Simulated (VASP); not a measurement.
Wanted: the native input for a VASP 6.6.1 run.

* Task: single point
* Functional: PBEsol
* Potentials or basis: VASP PAW PBE potentials, release 64 (Mn_pv, S)
* Cutoff: 520 eV
* k mesh: 16 × 16 × 16
* Occupations: gaussian, width 0.15 eV
* Spin: collinear spin, ferromagnetic start
* Starting moments: [2.188, 0.0] μB
* Fixed moment: 2.1875 μB
* Dipole correction: no
* Further INCAR settings: ALGO = Normal; EDIFF = 1e-07; NBANDS = 20

The structure of MnS lies in POSCAR:

```
MnS
1.0
    0.0000000000      2.7322137930      2.7322137930
    2.7322137930      0.0000000000      2.7322137930
    2.7322137930      2.7322137930      0.0000000000
Mn S
1 1
Direct
    0.0000000000      0.0000000000      0.0000000000
    0.7500000000      0.7500000000      0.7500000000
```

One way to write it, as run:

INCAR

```
PREC = Accurate ; ENCUT = 520
EDIFF = 1E-7 ; ISMEAR = 0
SIGMA = 0.15 ; LREAL = F
LASPH = T ; NELM = 150
ALGO = Normal ; ISIF = 2
LWAVE = F ; LCHARG = F
ISPIN = 2 ; MAGMOM = 2.188 0
LORBIT = 11 ; NUPDOWN = 2.1875
LMAXMIX = 4 ; GGA = PS
NBANDS = 20
```

KPOINTS

```
regular mesh
0
Gamma
  16 16 16
```

Potentials or basis: VASP PAW PBE potentials, release 64 (Mn_pv, S).

Command:

```bash
$ cat potpaw_PBE.64/Mn_pv/POTCAR potpaw_PBE.64/S/POTCAR > POTCAR
$ mpirun -np 1 vasp_std > vasp.out
```

It gave:

```
Pressure                                              : -17.2 GPa
Net moment                                            : 2.19 μB per cell
Site moments                                          : Mn +2.22; S -0.10 μB
Valence electrons inside the program's atomic spheres : Mn 11.54; S 3.63
```

Caveat: the cell stands under tension; the PAW data sets were made with another functional, which shifts forces and pressure a little; the total moment is fixed, so each spin has its own Fermi level and the state may be an excited one; a cell with one magnetic atom can't hold antiferromagnetic order, which such compounds often take.

Wall time 110 s on 1 thread of Intel(R) Xeon(R) 6975P-C (Granite Rapids), on a shared host, peak memory 0.3 GiB.
